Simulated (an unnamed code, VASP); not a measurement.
## Hf5Br: VASP beside the unnamed code

The input INCAR:

```
PREC = Accurate
ENCUT = 520
EDIFF = 1E-6
ISMEAR = 0
SIGMA = 0.1
LREAL = False
LASPH = True
NELM = 80
ALGO = Normal
ISIF = 2
LWAVE = False
LCHARG = False
GGA = PE
NBANDS = 38
```

File KPOINTS:

```
Automatic mesh
0
Gamma
  4 4 4
```

The input POSCAR:

```
Hf5Br
1.0
    5.5522724600      0.0000000000      0.0000000000
    0.0000000000      5.5522724600      0.0000000000
    0.0000000000      0.0000000000      4.2809895400
Hf Br
5 1
Direct
    0.2710467000      0.2710467000      0.5000000000
    0.7289533000      0.7289533000      0.5000000000
    0.7289533000      0.2710467000      0.5000000000
    0.2710467000      0.7289533000      0.5000000000
    0.0000000000      0.0000000000      0.5000000000
    0.5000000000      0.5000000000      0.5000000000
```

Input for the unnamed code:

```yaml
crystal:
  lattice:
    - [5.55227246, 0.0, 0.0]
    - [0.0, 5.55227246, 0.0]
    - [0.0, 0.0, 4.28098954]
  atoms:
    - { symbol: Hf, position: [0.2710467, 0.2710467, 0.5] }
    - { symbol: Hf, position: [0.7289533, 0.7289533, 0.5] }
    - { symbol: Hf, position: [0.7289533, 0.2710467, 0.5] }
    - { symbol: Hf, position: [0.2710467, 0.7289533, 0.5] }
    - { symbol: Hf, position: [0.0, 0.0, 0.5] }
    - { symbol: Br, position: [0.5, 0.5, 0.5] }
basis:
  ecutwfc: 420
kpoints:
  mp_grid: { grid: [4, 4, 4] }
hamiltonian:
  xc: pbe
scf:
  occupations: { method: gaussian, width: 0.1 }
  lower_state_search: "off"
output:
  forces: true
  stress: true
  eigenvalues: true
```

Alike in both runs: task single point; functional PBE; k mesh 4 × 4 × 4; occupations gaussian, width 0.1 eV; no spin polarisation.

|  | VASP | unnamed code |
| --- | --- | --- |
| version | VASP 6.6.1 | unnamed code |
| potentials or method | VASP PAW PBE potentials, release 64 (Hf_pv, Br) | scalar-relativistic, plane waves, PAW |
| plane-wave cutoff (eV) | 520 | 420 |
| valence electrons in the cell | 57 | 137 |

```tsv
	VASP	unnamed code	unnamed code less VASP
gap on the k mesh at the Fermi level (eV)	none	none	-
rms of the force components (eV/Å)	13.971	13.932	-0.0393
```

Atom by atom the forces differ by 0.039 eV/Å (rms over components). A gap of «none» marks a metal or a gap that the smearing closes. With one functional, cell and mesh, what is left measures potentials, basis and numerics. VASP's potentials hold 57 valence electrons a cell and the unnamed code's 137, so a difference there can come from the potentials and not from the codes.

The k mesh is coarse, so the values compare programs but aren't converged. Spin-orbit coupling is off throughout.

Time and hardware:

- unnamed code: 18 s of wall time on 1 thread of an Arm Neoverse V1, started by `dft run input.yaml --threads 1 --pin off --max-ram 2560MiB --backend cpu --events-out ev --progress --plain --runs-dir out`.

Each time is that of a single run on a shared host, so it is rough. A run may also have computed things that aren't shown. The unnamed code was a development build. These times show the scale of the cost.
